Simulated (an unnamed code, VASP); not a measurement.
**Two plane-wave programs on HfO2**

File POSCAR:

```
HfO2
1.0
    0.0000000000      2.5575000000      2.5575000000
    2.5575000000      0.0000000000      2.5575000000
    2.5575000000      2.5575000000      0.0000000000
Hf O
1 2
Direct
    0.0000000000      0.0000000000      0.0000000000
    0.7500000000      0.7500000000      0.7500000000
    0.2500000000      0.2500000000      0.2500000000
```

Contents of INCAR.step1:

```
ALGO = Normal
EDIFF = 1E-5
ENCUT = 520
GGA = PE
ISIF = 2
ISMEAR = -1
LASPH = T
LREAL = F
LWAVE = T
NBANDS = 18
NELM = 100
PREC = Accurate
SIGMA = 0.05
```

INCAR.step2

```
AEXX = 0.25
ALGO = Normal
EDIFF = 1E-6
ENCUT = 520
GGA = PE
HFSCREEN = 0.1
ISIF = 2
ISMEAR = -1
ISTART = 1
LASPH = T
LCHARG = T
LELF = T
LHFCALC = T
LREAL = F
LVHAR = T
LWAVE = F
NBANDS = 18
NELM = 100
PREC = Accurate
PRECFOCK = Normal
SIGMA = 0.05
```

Contents of KPOINTS:

```
k-points
0
Gamma
  5 5 5
```

The input input.yaml:

```yaml
crystal:
  lattice:
    - [0.0, 2.5575, 2.5575]
    - [2.5575, 0.0, 2.5575]
    - [2.5575, 2.5575, 0.0]
  atoms:
    - { symbol: Hf, position: [0.0, 0.0, 0.0] }
    - { symbol: O, position: [0.75, 0.75, 0.75] }
    - { symbol: O, position: [0.25, 0.25, 0.25] }
hamiltonian:
  xc: { exchange: pbe, correlation: pbe, exx: { coeff: 0.25, omega: 0.1 } }
  pseudopotentials: { kind: paw }
kpoints:
  mp_grid: { grid: [5, 5, 5] }
scf:
  occupations: { method: fermi_dirac, width: 0.05 }
output:
  forces: true
  stress: true
  eigenvalues: true
```

Alike in both runs: task single point; functional PBE-based screened hybrid with a share of 0.25 of exact exchange and HFSCREEN = 0.1; k mesh 5 × 5 × 5; occupations fermi-dirac, width 0.05 eV; no spin polarisation.

|  | VASP | unnamed code |
| --- | --- | --- |
| version | VASP 6.6.1 | unnamed code |
| potentials or method | VASP PAW PBE potentials, release 64 (Hf_pv, O) | unnamed-code PAW |
| plane-wave cutoff (eV) | 520 | 420 |
| valence electrons in the cell | 22 | 38 |

|  | VASP | unnamed code | unnamed code less VASP |
| --- | --- | --- | --- |
| gap on the k mesh at the Fermi level (eV) | 5.97 | 6.05 | +0.087 |
| least direct gap on the mesh (eV) | 6.27 | 6.33 | +0.052 |
| pressure (GPa) | -13.5 | -8.9 | +4.60 |

VASP's potentials were made for PBE, not for PBE-based screened hybrid. One of these differences is far larger than is usual between the two programs; its cause wasn't traced. VASP's potentials hold 22 valence electrons a cell and the unnamed code's 38, so a difference there can come from the potentials and not from the codes.

The k mesh is coarse, so the values compare programs but aren't converged. Neither program's run includes spin-orbit coupling. Noted on the unnamed code's run: odd divisions of the mesh miss points on the zone boundary, where band edges often lie, so the gap on the mesh can be too wide.

Time and hardware:

|  | VASP | unnamed code |
| --- | --- | --- |
| wall time | not given | 12 s |
| run on | 1 core | 2 threads |
| processor | Intel Xeon Platinum 8559C (Emerald Rapids) | Intel Xeon 6975P-C (Granite Rapids) |
| launch command | `mpirun -np 1 vasp_std > vasp.out` | `dft run input.yaml --threads 2 --pin off --max-ram 5632MiB --backend cpu --events-out ev --progress --plain --runs-dir out` |

Each time is that of a single run on a host shared with other jobs, which can slow it. A run may also have computed things that aren't shown. The unnamed code was a development build.
